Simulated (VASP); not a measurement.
# HfB2 (P6/mmm) in VASP: single point with PBE

Aim: the single point of HfB2 with PBE.

Program: VASP 6.6.1. These are calculated values, not measurements. Logs are shortened: lines on timing, memory, paths and dates and some standing lists are left out, and cuts for length are marked.

## Step 1: The cell of the first run

It takes space group P6/mmm (No. 191, hexagonal). The conventional cell has a = 3.145 Å, b = 3.145 Å, c = 3.487 Å, α = 90.00°, β = 90.00°, γ = 120.00°. Within 3.3 Å of Hf (site symmetry 6/mmm) lie 12 B at 2.52 Å and 6 Hf at 3.15 Å. B (site symmetry -6m2) has 3 B at 1.82 Å within 2.4 Å.

## Step 2: Single point, PBE

INCAR reads:

```
PREC = Accurate ; ENCUT = 520
EDIFF = 1E-7 ; ISMEAR = 0
SIGMA = 0.1 ; LREAL = False
LASPH = True ; NELM = 100
ALGO = Normal ; ISIF = 2
LWAVE = False ; LCHARG = False
GGA = PE ; NBANDS = 15
ISYM = 0
```

KPOINTS reads:

```
regular mesh
0
Gamma
  12 8 16
```

POSCAR reads:

```
HfB2
1.0
    3.1451685375      0.0000000000      0.0000000000
   -1.5725842687      4.4247551565      0.0000000000
    1.5725842687      1.6767173741      2.1465513491
Hf B
1 2
Direct
    0.0000000000      0.0000000000      0.0000000000
    0.8333333333      0.5000000000      0.8333333333
    0.1666666667      0.5000000000      0.1666666667
```

Potentials or basis: VASP PAW PBE potentials, release 64 (Hf_pv, B).

Command:

```bash
$ cat potpaw_PBE.64/Hf_pv/POTCAR potpaw_PBE.64/B/POTCAR > POTCAR
$ mpirun -np 1 vasp_std > vasp.out
```

OUTCAR:

```text
PREC = Accurate
   ENCUT = 520
   EDIFF = 1E-7
   ISMEAR = 0
   LREAL = False
   LASPH = True
   NELM = 100
   ISIF = 2
   GGA = PE
   ISYM = 0

 ion  position               nearest neighbor table
   1  0.000  0.000  0.000-   3 2.52   2 2.52   2 2.52   3 2.52   3 2.52   2 2.52   2 2.52   3 2.52
                             2 2.52   3 2.52   3 2.52   2 2.52
   2  0.833  0.500  0.833-   3 1.82   3 1.82   3 1.82   1 2.52   1 2.52   1 2.52   1 2.52   1 2.52
                             1 2.52
   3  0.167  0.500  0.167-   2 1.82   2 1.82   2 1.82   1 2.52   1 2.52   1 2.52   1 2.52   1 2.52
                             1 2.52

IMPORTANT INFORMATION: All symmetrisations will be switched off!
NOSYMM: (Re-)initialisation of all symmetry stuff for point group C_1.

----------------------------------------------------------------------------------------

                                     Primitive cell

  volume of cell :      29.8727

  direct lattice vectors                    reciprocal lattice vectors
     3.145168538  0.000000000  0.000000000     0.317947985  0.113000603 -0.321198966
    -1.572584269  4.424755156  0.000000000     0.000000000  0.226001206 -0.176534397
     1.572584269  1.676717374  2.146551349     0.000000000  0.000000000  0.465863535

  length of vectors
     3.145168538  4.695900284  3.145168537     0.465863535  0.286776809  0.465863535

  position of ions in fractional coordinates (direct lattice)
     0.000000000  0.000000000  0.000000000
     0.833333333  0.500000000  0.833333333
     0.166666667  0.500000000  0.166666667

  ion indices of the primitive-cell ions
   primitive index   ion index
                 1           1
                 2           2
                 3           3

----------------------------------------------------------------------------------------

 KPOINTS: regular mesh

Automatic generation of k-mesh.
 Grid dimensions read from file:
 generate k-points for:   12    8   16

 Generating k-lattice:

  Cartesian coordinates                     Fractional coordinates (reciprocal lattice)
     0.026495665  0.009416717 -0.026766581     0.083333333  0.000000000  0.000000000
     0.000000000  0.028250151 -0.022066800     0.000000000  0.125000000 -0.000000000
     0.000000000  0.000000000  0.029116471     0.000000000  0.000000000  0.062500000

  Length of vectors
     0.038821961  0.035847101  0.029116471

  Shift w.r.t. Gamma in fractional coordinates (k-lattice)
     0.000000000  0.000000000  0.000000000

 -----------------------------------------------------------------------------
|                                                                             |
|           W    W    AA    RRRRR   N    N  II  N    N   GGGG   !!!           |
|           W    W   A  A   R    R  NN   N  II  NN   N  G    G  !!!           |
[... 88 lines left out ...]
     AMIX_MAG =   1.60;   BMIX_MAG =  1.00
  volume/ion in A,a.u.               =       9.96        67.20
  Fermi-wavevector in a.u.,A,eV,Ry     =   1.329505  2.512400 24.049438  1.767584
  Thomas-Fermi vector in A             =   2.458662
   LORBIT       =      0    0 simple, 1 ext, 2 COOP (PROOUT), +10 PAW based schemes
   GGA     = PE    functional components
   LHFCALC =     F    Hartree Fock is set to
   AEXX    =    0.0000 exact exchange contribution
   IVDW    =     0    specifies the selected vdW correction
   LEPSILON=     F    determine dielectric tensor
   LRPA    =     F    only Hartree local field effects (RPA)
 non-spin polarized calculation
 Gauss-broadening in eV      SIGMA  =   0.10
  energy-cutoff  :      520.00
  volume of cell :       29.87
 maximum number of plane-waves:       819
   NGX = 11   NGY = 17   NGZ = 11

 number of electron      16.0000001 magnetization

 Free energy of the ion-electron system (eV)
  ---------------------------------------------------
  ext. energy  EPLUGINS =         0.00000000
  ---------------------------------------------------
  free energy    TOTEN  =       -26.40092552 eV

  energy without entropy =      -26.39938141  energy(sigma->0) =      -26.40015346

 E-fermi :   7.6815     XC(G=0): -12.5717

 val. band max:        7.6789735571   @ k =   0.0833   0.5000   0.1250
 cond. band min:       7.6976201203   @ k =   0.2500   0.1250   0.4375
 fundamental gap:      0.0186465632
 Fermi energy:         7.6815319944

 k-point     1 :       0.0000    0.0000    0.0000
  band No.  band energies     occupation
      1     -23.0243      2.00000
      2     -22.5328      2.00000
      3     -22.5295      2.00000
      4      -6.0954      2.00000
      5       4.6369      2.00000
      6       4.7444      2.00000
      7       4.7453      2.00000
      8       4.8425      2.00000
      9      11.6271      0.00000
     10      11.6294      0.00000
     11      12.2579      0.00000
     12      12.2585      0.00000
     13      12.5884      0.00000
     14      12.5991      0.00000
[... 401 lines left out ...]
      2     -23.0642      2.00000
      3     -22.6373      2.00000
      4      -3.1503      2.00000
      5       1.0448      2.00000
      6       2.3913      2.00000
      7       3.2516      2.00000
      8       5.2197      2.00000
      9      10.2046      0.00000
     10      11.5945      0.00000
     11      12.1696      0.00000
     12      13.6320      0.00000
     13      14.9516      0.00000
     14      16.9467      0.00000
     15      18.6785      0.00000

 [... further k-points ...]

------------------------ aborting loop because EDIFF is reached ----------------------------------------

  FORCE on cell =-STRESS in cart. coord.  units (eV):
  Direction    XX          YY          ZZ          XY          YZ          ZX
  --------------------------------------------------------------------------------------
  -------------------------------------------------------------------------------------
  Total       -0.0979335     -0.0551393     -0.0534714      0.0095087     -0.0033317     -0.0061531
  in kB       -5.2525154     -2.9573147     -2.8678597      0.5099850     -0.1786893     -0.3300123
  external PRESSURE =      -3.6925633 kB  Pullay stress =       0.0000000 kB

 VOLUME and BASIS-vectors are now :
 -----------------------------------------------------------------------------
  energy-cutoff  :      520.00
  volume of cell :       29.87
      direct lattice vectors                 reciprocal lattice vectors
     3.145168538  0.000000000  0.000000000     0.317947985  0.113000603 -0.321198966
    -1.572584269  4.424755156  0.000000000     0.000000000  0.226001206 -0.176534397
     1.572584269  1.676717374  2.146551349     0.000000000  0.000000000  0.465863535

 POSITION                                       TOTAL-FORCE (eV/Angst)
 -----------------------------------------------------------------------------------
      0.00000      0.00000      0.00000         0.000000      0.000000     -0.000000
      3.14517      3.60964      1.78879         0.004835     -0.005155     -0.003045
      0.00000      2.49183      0.35776        -0.004835      0.005155      0.003045
 -----------------------------------------------------------------------------------
    total drift:                                0.000000      0.000000     -0.000000

  FREE ENERGIE OF THE ION-ELECTRON SYSTEM (eV)
  ---------------------------------------------------
  free  energy   TOTEN  =       -26.4009255193 eV

  energy  without entropy=      -26.3993814102  energy(sigma->0) =      -26.40015346
```

OSZICAR:

```text
N       E                     dE             d eps       ncg     rms          rms(c)
DAV:   1     0.285449089249E+02    0.28545E+02   -0.80158E+03 23168   0.101E+03
DAV:   2    -0.272499071580E+02   -0.55795E+02   -0.52206E+02 30835   0.220E+02
DAV:   3    -0.287670875458E+02   -0.15172E+01   -0.15110E+01 30300   0.267E+01
DAV:   4    -0.287732716716E+02   -0.61841E-02   -0.61829E-02 27423   0.210E+00
DAV:   5    -0.287733085591E+02   -0.36888E-04   -0.36887E-04 30202   0.144E-01    0.520E+01
DAV:   6    -0.265164305010E+02    0.22569E+01   -0.27844E+00 28389   0.120E+01    0.382E+01
DAV:   7    -0.264653560525E+02    0.51074E-01   -0.92596E-01 30090   0.704E+00    0.117E+01
DAV:   8    -0.264053815494E+02    0.59975E-01   -0.23110E-01 27725   0.363E+00    0.162E+00
DAV:   9    -0.264010963828E+02    0.42852E-02   -0.19015E-02 27374   0.111E+00    0.378E-01
DAV:  10    -0.264009202895E+02    0.17609E-03   -0.75918E-04 29992   0.229E-01    0.260E-01
DAV:  11    -0.264009281695E+02   -0.78801E-05   -0.54509E-05 28445   0.556E-02    0.111E-01
DAV:  12    -0.264009254178E+02    0.27518E-05   -0.34976E-06 28116   0.137E-02    0.116E-02
DAV:  13    -0.264009255178E+02   -0.10004E-06   -0.24375E-07 28090   0.393E-03    0.333E-03
DAV:  14    -0.264009255193E+02   -0.14857E-08   -0.17629E-08 12945   0.114E-03
   1 F= -.26400926E+02 E0= -.26400153E+02  d E =-.154411E-02
```

Wall time 2.6 min (1 thread of Intel Xeon Platinum 8488C (Sapphire Rapids), shared host); peak memory 0.44 GiB.

What came out:

```
Free energy            : -26.4009 eV
Pressure               : -0.4 GPa
Largest force          : 0.008 eV/Å
Band gap on the k mesh : zero (band 8 reaches 8.22 eV, above the bottom of band 9 at 7.25 eV)
```

Forces in eV/Å, atoms in the order of the input:
```
Hf   0.000  0.000  0.000
B    0.005 -0.005 -0.003
B   -0.005  0.005  0.003
```

Levels at points of the mesh, in eV from the Fermi level:
```
           k point  band 6  band 7  band 8  band 9  band 10  band 11
(0.00, 0.00, 0.00)   -2.94   -2.94   -2.84    3.95     3.95     4.58
(0.50, 0.00, 0.00)   -5.00   -4.74   -2.73    3.92     4.07     6.16
(0.00, 0.50, 0.00)   -1.25   -1.25    0.27    0.27     0.95     0.95
(0.50, 0.50, 0.00)   -4.16   -3.48   -2.90    2.04     2.66     5.48
(0.00, 0.00, 0.50)   -5.00   -4.74   -2.73    3.92     4.07     6.16
(0.50, 0.00, 0.50)   -4.16   -3.48   -2.90    2.04     2.66     5.48
(0.00, 0.50, 0.50)   -4.17   -3.48   -2.90    2.04     2.66     5.48
(0.50, 0.50, 0.50)   -5.00   -4.74   -2.73    3.92     4.07     6.16
```

Caveat: spin-orbit coupling is left out, which moves the levels of the heavy elements.
